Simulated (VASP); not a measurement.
# Mg7MnS8 (a cell with a defect) in VASP: further runs, part 2 of 2

VASP 6.6.1. Earlier steps stand in the parts before.

## Step 4: Single point, PBEsol

Input file INCAR:

```
SYSTEM = Mg7MnS8
PREC = Accurate ; ENCUT = 400
EDIFF = 1E-6 ; ISMEAR = 1
SIGMA = 0.05 ; LREAL = Auto
LASPH = .TRUE. ; NELM = 120
ALGO = Normal ; ISIF = 2
LWAVE = .FALSE. ; LCHARG = .FALSE.
GGA = PS ; NELECT = 74.0
NBANDS = 52 ; GGA_COMPAT = .FALSE.
ISYM = -1
```

Input file KPOINTS:

```
explicit points
4
Reciprocal
  0.25000000   0.25000000   0.25000000 2
  0.25000000   0.25000000   0.75000000 2
  0.25000000   0.75000000   0.25000000 2
  0.25000000   0.75000000   0.75000000 2
```

Input file POSCAR:

```
Mg7MnS8
1.0
    0.0000000000      5.1819800000      5.1819800000
    5.1819800000      0.0000000000      5.1819800000
    5.1819800000      5.1819800000      0.0000000000
S Mg Mn
8 7 1
Direct
    0.7569500000      0.2592630000      0.2466750000
    0.2662030000      0.7248400000      0.7638660000
    0.2576270000      0.7550540000      0.2653210000
    0.7613850000      0.2468340000      0.7661990000
    0.2242420000      0.2498860000      0.7707400000
    0.7499900000      0.7253560000      0.2652780000
    0.2687160000      0.2463440000      0.2481480000
    0.7585230000      0.7655640000      0.7390850000
    0.0054420000      0.9888740000      0.0108520000
    0.9812300000      0.9692220000      0.5243320000
    0.5073720000      0.4918030000      0.0015470000
    0.0220330000      0.5096760000      0.9965080000
    0.5112690000      0.0048190000      0.4835920000
    0.5018160000      0.9964110000      0.9847210000
    0.9963100000      0.4827150000      0.5107340000
    0.5084480000      0.4795360000      0.4857750000
```

Potentials or basis: VASP PAW PBE potentials, release 64 (S, Mg, Mn_pv).

Run with:

```
> cat potpaw_PBE.64/S/POTCAR potpaw_PBE.64/Mg/POTCAR potpaw_PBE.64/Mn_pv/POTCAR > POTCAR
> mpirun -np 1 vasp_std > vasp.out
```

OUTCAR:

```text
SYSTEM = Mg7MnS8
   PREC = Accurate
   ENCUT = 400
   EDIFF = 1E-6
   ISMEAR = 1
   LREAL = Auto
   LASPH = .TRUE.
   NELM = 120
   ISIF = 2
   GGA = PS
   NELECT = 74.0
   ISYM = -1

 ion  position               nearest neighbor table
   1  0.757  0.259  0.247-  16 2.39  11 2.57  13 2.59  10 2.62   9 2.63  12 2.67
   2  0.266  0.725  0.764-  12 2.38  11 2.48   9 2.65  16 2.72  10 2.73  13 2.73
   3  0.258  0.755  0.265-  16 2.46  10 2.47  14 2.53   9 2.63  11 2.73  15 2.77
   4  0.761  0.247  0.766-  15 2.44  11 2.49   9 2.53  14 2.66  10 2.71  16 2.78
   5  0.224  0.250  0.771-   9 2.49  15 2.53  12 2.54  14 2.56  16 2.68  13 2.77
   6  0.750  0.725  0.265-  12 2.53  16 2.53  15 2.55  13 2.59   9 2.69  14 2.74
   7  0.269  0.246  0.248-  13 2.48  11 2.51  12 2.58  15 2.59  14 2.67  10 2.93
   8  0.759  0.766  0.739-  10 2.21  14 2.47  13 2.61  15 2.66  12 2.70  11 2.72
   9  0.005  0.989  0.011-   5 2.49   4 2.53   1 2.63   3 2.63   2 2.65   6 2.69  12 3.51  13 3.54
                            14 3.57  10 3.61  15 3.64
  10  0.981  0.969  0.524-   8 2.21   3 2.47   1 2.62   4 2.71   2 2.73   7 2.93  12 3.43  14 3.45
                            13 3.47  15 3.56   9 3.61
  11  0.507  0.492  0.002-   2 2.48   4 2.49   7 2.51   1 2.57   8 2.72   3 2.73  12 3.51  13 3.55
                            15 3.59  14 3.62
[... 158 lines left out ...]
      5      -7.8805      2.00000
      6      -7.7257      2.00000
[... 197 lines left out ...]
     48       9.6997      0.00000
     49       9.7956      0.00000
 [bands above 49 left out]

------------------------ aborting loop because EDIFF is reached ----------------------------------------

  FORCE on cell =-STRESS in cart. coord.  units (eV):
  Direction    XX          YY          ZZ          XY          YZ          ZX
  --------------------------------------------------------------------------------------
  -------------------------------------------------------------------------------------
  Total      -14.2002786    -13.9290278     -9.2059364     -0.4740762     -0.5267580     -0.5637648
  in kB      -81.7504693    -80.1888885    -52.9982291     -2.7292388     -3.0325257     -3.2455727
  external PRESSURE =     -71.6458623 kB  Pullay stress =       0.0000000 kB

 VOLUME and BASIS-vectors are now :
 -----------------------------------------------------------------------------
  energy-cutoff  :      400.00
  volume of cell :      278.30
      direct lattice vectors                 reciprocal lattice vectors
     0.000000000  5.181980000  5.181980000    -0.096488215  0.096488215  0.096488215
     5.181980000  0.000000000  5.181980000     0.096488215 -0.096488215  0.096488215
     5.181980000  5.181980000  0.000000000     0.096488215  0.096488215 -0.096488215

 POSITION                                       TOTAL-FORCE (eV/Angst)
 -----------------------------------------------------------------------------------
      2.62176      5.20076      5.26600         1.093651      0.173448     -0.124993
      7.71444      5.33780      5.13557        -0.749972     -0.611461      0.947012
      5.28756      2.70991      5.24769        -0.802650      0.977438     -0.395073
      5.24952      7.91591      5.22457        -0.675352     -1.163282     -0.616457
      5.28886      5.15598      2.45692        -0.652281      0.235066      1.596923
      5.13345      5.26110      7.64521         0.110462     -0.241889     -0.763136
[... 8 lines left out ...]
      5.14803      7.80947      7.66428        -0.196187     -0.049972      0.421194
      5.00222      5.15204      5.11971         0.822397      0.048913      0.245317
 -----------------------------------------------------------------------------------
    total drift:                               -0.000972      0.001205      0.001240

  FREE ENERGIE OF THE ION-ELECTRON SYSTEM (eV)
  ---------------------------------------------------
  free  energy   TOTEN  =       -79.9781064774 eV

  energy  without entropy=      -79.9639576132  energy(sigma->0) =      -79.97339019
```

OSZICAR:

```text
N       E                     dE             d eps       ncg     rms          rms(c)
DAV:   1     0.344421726523E+03    0.34442E+03   -0.27622E+04   448   0.100E+03
DAV:   2    -0.519030441495E+02   -0.39632E+03   -0.38027E+03   520   0.215E+02
DAV:   3    -0.859266691048E+02   -0.34024E+02   -0.33693E+02   512   0.671E+01
[... 36 lines left out ...]
DAV:  40    -0.799781072016E+02    0.52370E-06   -0.32220E-05   244   0.622E-03    0.205E-02
DAV:  41    -0.799781069023E+02    0.29930E-06   -0.22679E-05   228   0.539E-03    0.190E-02
DAV:  42    -0.799781067282E+02    0.17417E-06   -0.17075E-05   220   0.448E-03    0.160E-02
DAV:  43    -0.799781064557E+02    0.27243E-06   -0.11788E-05   220   0.392E-03    0.138E-02
DAV:  44    -0.799781064774E+02   -0.21721E-07   -0.90832E-06   220   0.322E-03
   1 F= -.79978106E+02 E0= -.79973390E+02  d E =-.141489E-01
```

It took 2.2 min on 1 thread of Intel Xeon 6975P-C (Granite Rapids), shared host; peak memory 0.31 GiB.

What came out:

| Property | Result |
| --- | --- |
| Free energy | -79.9781 eV |
| Largest force | 2.556 eV/Å |

Forces in eV/Å, atoms in the order of the input:
```
S    1.094  0.173 -0.125
S   -0.750 -0.611  0.947
S   -0.803  0.977 -0.395
S   -0.675 -1.163 -0.616
S   -0.652  0.235  1.597
S    0.110 -0.242 -0.763
S    0.113 -0.026 -0.445
S   -0.127 -0.039 -2.276
Mg  -0.331 -0.026 -0.245
Mg   0.451  0.332  2.494
Mg   0.224  0.016  0.063
Mg  -0.081  0.069 -0.709
Mg   0.172  0.037 -0.451
Mg   0.629  0.269  0.259
Mg  -0.196 -0.050  0.421
Mn   0.822  0.049  0.245
```

Levels at points of the mesh, in eV from the Fermi level:
| k point | band 34 | band 35 | band 36 | band 37 | band 38 | band 39 |
| --- | --- | --- | --- | --- | --- | --- |
| (0.25, 0.25, 0.25) | -0.62 | -0.57 | -0.12 | -0.08 | -0.04 | 0.98 |

Caveat: the cell carries a net charge on a neutralising background, which shifts energy and pressure; the cell is charged against a uniform background, so pressure and absolute levels hang on convention; the PAW data sets were made with another functional, which shifts forces and pressure a little; the run has no spin polarisation; semilocal functionals often make such compounds metallic where correlation or magnetic order opens a gap, which also shifts bond lengths.
